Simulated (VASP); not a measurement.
# InP in VASP: notebook

InP is run at these levels: PBE; tasks: single point.

All numbers are computed with VASP 6.6.1; they aren't measurements. Logs are shortened: lines on timing, memory, paths and dates and some standing lists are left out, and cuts for length are marked.

## Step 1: The cell of the first run

The cell holds a slab with vacuum, 2 atoms: a = 4.094 Å, b = 4.094 Å, c = 28.000 Å, α = 90.00°, β = 90.00°, γ = 120.00°.

## Step 2: Single point, PBE

INCAR reads:

```
SYSTEM = InP
PREC     = Accurate       ! precision mode
ENCUT    = 400            ! plane-wave cutoff, eV
EDIFF    = 1E-6           ! SCF threshold, eV
ISMEAR   = 0              ! smearing method
SIGMA    = 0.02           ! smearing width, eV
LREAL    = .False.        ! projectors in reciprocal space
LASPH    = .True.         ! aspherical terms in the spheres
NELM     = 120            ! most SCF steps
ALGO     = Normal         ! electronic algorithm
ISIF     = 2              ! what is computed and relaxed
LWAVE    = .False.        ! write WAVECAR
LCHARG   = .True.         ! write CHGCAR
LDIPOL   = .True.       
IDIPOL   = 3            
DIPOL    = 0.5 0.5 0.500
GGA      = PE             ! functional
LELF     = .True.         ! ELF
LVHAR    = .True.       
LVACPOTAV= .True.       
NBANDS   = 16             ! bands
GGA_COMPAT= .False.      
NELMDL   = -8
```

KPOINTS reads:

```
regular mesh
0
Gamma
  9 9 1
  0 0 0
```

POSCAR reads:

```
InP
1.0
    4.0940000000      0.0000000000      0.0000000000
   -2.0470000000      3.5455080031      0.0000000000
    0.0000000000      0.0000000000     28.0000000000
In P
1 1
Direct
    0.3333333333      0.6666666667      0.5153035714
    0.6666666667      0.3333333333      0.4846964286
```

Potentials or basis: VASP PAW PBE potentials, release 64 (In_d, P).

Launch:

```sh
$ cat potpaw_PBE.64/In_d/POTCAR potpaw_PBE.64/P/POTCAR > POTCAR
$ mpirun -np 1 vasp_std > vasp.out
```

OUTCAR:

```text
SYSTEM = InP
   PREC = Accurate
   ENCUT = 400
   EDIFF = 1E-6
   ISMEAR = 0
   LREAL = .False.
   LASPH = .True.
   NELM = 120
   ISIF = 2
   GGA = PE
   NELMDL = -8

 ion  position               nearest neighbor table
   1  0.333  0.667  0.515-   2 2.51   2 2.51   2 2.51
   2  0.667  0.333  0.485-   1 2.51   1 2.51   1 2.51

  LATTYP: Found a hexagonal cell.
 ALAT       =     4.0940000000
 C/A-ratio  =     6.8392769907

  Lattice vectors:

 A1 = (   4.0940000000,   0.0000000000,   0.0000000000)
 A2 = (  -2.0470000000,   3.5455080031,   0.0000000000)
 A3 = (   0.0000000000,   0.0000000000,  28.0000000000)

Analysis of symmetry for initial positions (statically):
=====================================================================
 Subroutine PRICEL returns:
 Original cell was already a primitive cell.

 Routine SETGRP: Setting up the symmetry group for a
 hexagonal supercell.

 Subroutine GETGRP returns: Found  6 space group operations
 (whereof  6 operations were pure point group operations)
 out of a pool of 24 trial point group operations.

The static configuration has the point symmetry C_3v.

Analysis of symmetry for dynamics (positions and initial velocities):
=====================================================================
 Subroutine PRICEL returns:
 Original cell was already a primitive cell.

 Routine SETGRP: Setting up the symmetry group for a
 hexagonal supercell.

 Subroutine GETGRP returns: Found  6 space group operations
 (whereof  6 operations were pure point group operations)
 out of a pool of 24 trial point group operations.

The dynamic configuration has the point symmetry C_3v.

 Subroutine INISYM returns: Found  6 space group operations
 (whereof  6 operations are pure point group operations),
 and found     1 'primitive' translations

----------------------------------------------------------------------------------------

                                     Primitive cell

  volume of cell :     406.4287

  direct lattice vectors                    reciprocal lattice vectors
     4.094000000  0.000000000  0.000000000     0.244259893  0.141023515  0.000000000
    -2.047000000  3.545508003  0.000000000     0.000000000  0.282047029  0.000000000
     0.000000000  0.000000000 28.000000000     0.000000000  0.000000000  0.035714286

  length of vectors
     4.094000000  4.094000000 28.000000000     0.282047029  0.282047029  0.035714286

  position of ions in fractional coordinates (direct lattice)
     0.333333333  0.666666667  0.515303571
     0.666666667  0.333333333  0.484696429

  ion indices of the primitive-cell ions
   primitive index   ion index
                 1           1
                 2           2

----------------------------------------------------------------------------------------

 KPOINTS: regular mesh

Automatic generation of k-mesh.
 Grid dimensions read from file:
 generate k-points for:    9    9    1

 Generating k-lattice:

  Cartesian coordinates                     Fractional coordinates (reciprocal lattice)
     0.027139988  0.015669279  0.000000000     0.111111111  0.000000000  0.000000000
     0.000000000  0.031338559  0.000000000     0.000000000  0.111111111  0.000000000
     0.000000000  0.000000000  0.035714286     0.000000000  0.000000000  1.000000000

  Length of vectors
     0.031338559  0.031338559  0.035714286

  Shift w.r.t. Gamma in fractional coordinates (k-lattice)
     0.000000000  0.000000000  0.000000000

 Subroutine IBZKPT returns following result:
 ===========================================

 Found     12 irreducible k-points:

 Following reciprocal coordinates:
            Coordinates               Weight
  0.000000  0.000000  0.000000      1.000000
  0.111111  0.000000  0.000000      6.000000
  0.222222  0.000000  0.000000      6.000000
  0.333333 -0.000000  0.000000      6.000000
  0.444444  0.000000  0.000000      6.000000
  0.111111  0.111111  0.000000      6.000000
  0.222222  0.111111  0.000000     12.000000
  0.333333  0.111111  0.000000     12.000000
  0.444444  0.111111  0.000000      6.000000
  0.222222  0.222222  0.000000      6.000000
  0.333333  0.222222  0.000000     12.000000
  0.333333  0.333333  0.000000      2.000000
   k-points           NKPTS =     12   k-points in BZ     NKDIM =     12   number of bands    NBANDS=     16
   number of dos      NEDOS =    301   number of ions     NIONS =      2
   total plane-waves  NPLWV = 150528
   dimension x,y,z NGX =    28 NGY =   28 NGZ =  192
   dimension x,y,z NGXF=    56 NGYF=   56 NGZF=  384
   ions per type =               1   1
   NGX,Y,Z   is equivalent  to a cutoff of  11.37, 11.37, 11.40 a.u.
   NGXF,Y,Z  is equivalent  to a cutoff of  22.74, 22.74, 22.80 a.u.
 SYSTEM =  InP
   PREC   = accura    normal or accurate (medium, high low for compatibility)
   ISTART =      0    job   : 0-new  1-cont  2-samecut
   ICHARG =      2    charge: 1-file 2-atom 10-const
   ISPIN  =      1    spin polarized calculation?
   LNONCOLLINEAR =      F non collinear calculations
   LSORBIT =      F    spin-orbit coupling
   LASPH  =      T    aspherical Exc in radial PAW
   ENCUT  =  400.0 eV  29.40 Ry    5.42 a.u.   6.68  6.68 45.66*2*pi/ulx,y,z
   NELM   =    120;   NELMIN=  2; NELMDL= -8     # of ELM steps
   EDIFF  = 0.1E-05   stopping-criterion for ELM
   LREAL  =      F    real-space projection
   EDIFFG = 0.1E-04   stopping-criterion for IOM
   NSW    =      0    number of steps for IOM
   IBRION =     -1    ionic relax: 0-MD 1-quasi-New 2-CG
   NFREE  =      0    steps in history (QN), initial steepest desc. (CG)
   ISIF   =      2    stress and relaxation
   ISYM   =      2    0-nonsym 1-usesym 2-fastsym
   POTIM  = 0.5000    time-step for ionic-motion
   TEBEG  =    0.0;   TEEND  =   0.0 temperature during run
   PSTRESS=    0.0 pullay stress
   NELECT =      18.0000    total number of electrons
   NUPDOWN=      -1.0000    fix difference up-down
   EMIN   =  10.00;   EMAX   =-10.00  energy-range for DOS
   EFERMI =   0.00;   METHOD = LEGACY
   ISMEAR =     0;   SIGMA  =   0.02  broadening in eV -4-tet -1-fermi 0-gaus
   EFERMI_NEDOS =   21; number of points for ismear=-14 and -15
   IALGO  =     38    algorithm
   IMIX   =      4    mixing-type and parameters
     AMIX     =   0.40;   BMIX     =  1.00
     AMIX_MAG =   1.60;   BMIX_MAG =  1.00
  volume/ion in A,a.u.               =     203.21      1371.36
  Fermi-wavevector in a.u.,A,eV,Ry     =   0.579212  1.094552  4.564572  0.335487
  Thomas-Fermi vector in A             =   1.622829
   LORBIT       =      0    0 simple, 1 ext, 2 COOP (PROOUT), +10 PAW based schemes
   GGA     = PE    functional components
   LHFCALC =     F    Hartree Fock is set to
   AEXX    =    0.0000 exact exchange contribution
   IVDW    =     0    specifies the selected vdW correction
   LEPSILON=     F    determine dielectric tensor
   LRPA    =     F    only Hartree local field effects (RPA)
 non-spin polarized calculation
 Gauss-broadening in eV      SIGMA  =   0.02
  energy-cutoff  :      400.00
  volume of cell :      406.43
 maximum number of plane-waves:      7437
 NGX is ok and might be reduce to    28
   NGX = 13   NGY = 13   NGZ = 91

 dipolmoment           0.000000      0.000000      0.000004 electrons x Angstroem

 number of electron      17.9999994 magnetization

 dipolmoment           0.000000      0.000000     -0.131489 electrons x Angstroem

 Free energy of the ion-electron system (eV)
  ---------------------------------------------------
  ext. energy  EPLUGINS =         0.00000000
  ---------------------------------------------------
  free energy    TOTEN  =        -7.39953974 eV

  energy without entropy =       -7.39953974  energy(sigma->0) =       -7.39953974

 E-fermi :  -3.3121     XC(G=0):  -1.6346

 val. band max:       -3.4197011152   @ k =   0.0000   0.0000   0.0000
 cond. band min:      -2.1916751947   @ k =   0.4444   0.1111   0.0000
 fundamental gap:      1.2280259205
 Fermi energy:        -3.3120547464

 k-point     1 :       0.0000    0.0000    0.0000
  band No.  band energies     occupation
      1     -17.5866      2.00000
      2     -17.4949      2.00000
      3     -17.4949      2.00000
      4     -17.3726      2.00000
      5     -17.3726      2.00000
      6     -13.7715      2.00000
[... 8 lines left out ...]
     15       1.7120      0.00000
     16       1.7120      0.00000

 k-point     2 :       0.1111    0.0000    0.0000
  band No.  band energies     occupation
      1     -17.5855      2.00000
      2     -17.5004      2.00000
      3     -17.4925      2.00000
      4     -17.3751      2.00000
      5     -17.3662      2.00000
      6     -13.6531      2.00000
[... 8 lines left out ...]
     15       1.8589      0.00000
     16       2.0044      0.00000

 k-point     3 :       0.2222    0.0000    0.0000
  band No.  band energies     occupation
      1     -17.5919      2.00000
      2     -17.5054      2.00000
      3     -17.4880      2.00000
      4     -17.3808      2.00000
      5     -17.3480      2.00000
      6     -13.3152      2.00000
[... 8 lines left out ...]
     15       2.2451      0.00000
     16       2.5293      0.00000

 k-point     4 :       0.3333   -0.0000    0.0000
  band No.  band energies     occupation
      1     -17.6119      2.00000
      2     -17.4994      2.00000
      3     -17.4852      2.00000
      4     -17.3860      2.00000
      5     -17.3246      2.00000
      6     -12.8285      2.00000
[... 8 lines left out ...]
     15       2.9465      0.00000
     16       3.2508      0.00000

 k-point     5 :       0.4444    0.0000    0.0000
  band No.  band energies     occupation
      1     -17.6282      2.00000
      2     -17.4931      2.00000
      3     -17.4843      2.00000
      4     -17.3883      2.00000
      5     -17.3082      2.00000
      6     -12.3985      2.00000
[... 8 lines left out ...]
     15       3.4246      0.00000
     16       3.6005      0.00000

 k-point     6 :       0.1111    0.1111    0.0000
  band No.  band energies     occupation
      1     -17.5878      2.00000
      2     -17.5059      2.00000
      3     -17.4891      2.00000
      4     -17.3787      2.00000
      5     -17.3544      2.00000
      6     -13.4244      2.00000
[... 8 lines left out ...]
     15       2.0845      0.00000
     16       2.1953      0.00000

 k-point     7 :       0.2222    0.1111    0.0000
  band No.  band energies     occupation
      1     -17.6012      2.00000
      2     -17.5038      2.00000
      3     -17.4863      2.00000
      4     -17.3831      2.00000
      5     -17.3353      2.00000
      6     -13.0062      2.00000
[... 8 lines left out ...]
     15       2.4332      0.00000
     16       2.7751      0.00000

 k-point     8 :       0.3333    0.1111    0.0000
  band No.  band energies     occupation
      1     -17.6190      2.00000
      2     -17.4954      2.00000
      3     -17.4861      2.00000
      4     -17.3854      2.00000
      5     -17.3180      2.00000
      6     -12.5213      2.00000
[... 8 lines left out ...]
     15       2.9092      0.00000
     16       3.6053      0.00000

 k-point     9 :       0.4444    0.1111    0.0000
  band No.  band energies     occupation
      1     -17.6268      2.00000
      2     -17.4905      2.00000
      3     -17.4874      2.00000
      4     -17.3858      2.00000
      5     -17.3110      2.00000
      6     -12.2728      2.00000
[... 8 lines left out ...]
     15       3.5785      0.00000
     16       3.6806      0.00000

 k-point    10 :       0.2222    0.2222    0.0000
  band No.  band energies     occupation
      1     -17.6118      2.00000
      2     -17.4984      2.00000
      3     -17.4867      2.00000
      4     -17.3823      2.00000
      5     -17.3257      2.00000
      6     -12.5715      2.00000
[... 8 lines left out ...]
     15       2.6370      0.00000
     16       3.2363      0.00000

 k-point    11 :       0.3333    0.2222    0.0000
  band No.  band energies     occupation
      1     -17.6194      2.00000
      2     -17.4937      2.00000
      3     -17.4869      2.00000
      4     -17.3794      2.00000
      5     -17.3226      2.00000
      6     -12.2037      2.00000
[... 8 lines left out ...]
     15       3.5560      0.00000
     16       3.7712      0.00000

 k-point    12 :       0.3333    0.3333    0.0000
  band No.  band energies     occupation
      1     -17.6184      2.00000
      2     -17.4955      2.00000
      3     -17.4847      2.00000
      4     -17.3741      2.00000
      5     -17.3287      2.00000
      6     -12.0616      2.00000
[... 8 lines left out ...]
     15       3.8365      0.00000
     16       4.3544      0.00000

------------------------ aborting loop because EDIFF is reached ----------------------------------------

  FORCE on cell =-STRESS in cart. coord.  units (eV):
  Direction    XX          YY          ZZ          XY          YZ          ZX
  --------------------------------------------------------------------------------------
  -------------------------------------------------------------------------------------
  Total        0.7281667      0.7281667     -0.6608547      0.0000000      0.0000000      0.0000000
  in kB        2.8704969      2.8704969     -2.6051469      0.0000000      0.0000000      0.0000000
  external PRESSURE =       1.0452823 kB  Pullay stress =       0.0000000 kB

 VOLUME and BASIS-vectors are now :
 -----------------------------------------------------------------------------
  energy-cutoff  :      400.00
  volume of cell :      406.43
      direct lattice vectors                 reciprocal lattice vectors
     4.094000000  0.000000000  0.000000000     0.244259893  0.141023515  0.000000000
    -2.047000000  3.545508003  0.000000000     0.000000000  0.282047029  0.000000000
     0.000000000  0.000000000 28.000000000     0.000000000  0.000000000  0.035714286

 POSITION                                       TOTAL-FORCE (eV/Angst)
 -----------------------------------------------------------------------------------
     -0.00000      2.36367     14.42850        -0.000000     -0.000000     -0.754561
      2.04700      1.18184     13.57150         0.000000      0.000000      0.754561
 -----------------------------------------------------------------------------------
    total drift:                               -0.000001      0.000001     -0.001155

  FREE ENERGIE OF THE ION-ELECTRON SYSTEM (eV)
  ---------------------------------------------------
  free  energy   TOTEN  =        -7.3995397439 eV

  energy  without entropy=       -7.3995397439  energy(sigma->0) =       -7.39953974

 vacuum level on the upper side and lower side of the slab         0.373         2.012
```

Wall time 76 s (1 thread of Intel Xeon 8481C, shared host); peak memory 0.4 GiB.

What came out:

| Quantity | Value |
| --- | --- |
| Free energy | -7.3995 eV |
| Largest force | 0.755 eV/Å |
| Band gap on the k mesh | 1.23 eV (least direct gap 1.38 eV) |

Forces on the atoms (eV/Å):
```
In   0.000  0.000 -0.755
P    0.000  0.000  0.755
```

Caveat: spin-orbit coupling is left out, which moves the levels of the heavy elements.

(Continued in part 2 of 2.)
